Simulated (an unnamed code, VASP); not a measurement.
SrO: VASP beside the unnamed code

```xyz
2
Lattice="0.0000 2.5650 2.5650 2.5650 0.0000 2.5650 2.5650 2.5650 0.0000" Properties=species:S:1:pos:R:3 pbc="T T T"
Sr    0.0000    0.0000    0.0000
O     2.5650    2.5650    2.5650
```

Alike in both runs: task single point; functional LDA; k mesh 6 × 6 × 6; occupations gaussian, width 0.1 eV; no spin polarisation.

```csv
,VASP,unnamed code
version,VASP 6.6.1,unnamed code
potentials or method,"VASP PAW LDA potentials, release 64 (Sr_sv, O)","scalar-relativistic, plane waves, PAW"
plane-wave cutoff (eV),600,420
valence electrons in the cell,16,16
```

|  | VASP | unnamed code | unnamed code less VASP |
| --- | --- | --- | --- |
| gap on the k mesh at the Fermi level (eV) | 3.10 | 3.15 | +0.058 |
| least direct gap on the mesh (eV) | 3.17 | 3.22 | +0.050 |
| pressure (GPa) | -3.1 | -3.7 | -0.58 |

The unnamed code warns that its potentials were made for another functional, while VASP's fit it. LDA's correlation is that of Perdew and Zunger in VASP and of Perdew and Wang (1992) in the unnamed code.

Cost of the runs:

- unnamed code: 0.44 s of wall time on 2 threads of an AMD EPYC 7R13 (Zen 3), started by `dft run input.yaml --threads 2 --pin off --max-ram 32768MiB --backend cpu --events-out ev --progress --plain --runs-dir out`.

Each time is that of a single run on a host shared with other jobs, which can slow it. A run may also have computed things that aren't shown. The unnamed code was a development build. These times show the scale of the cost.
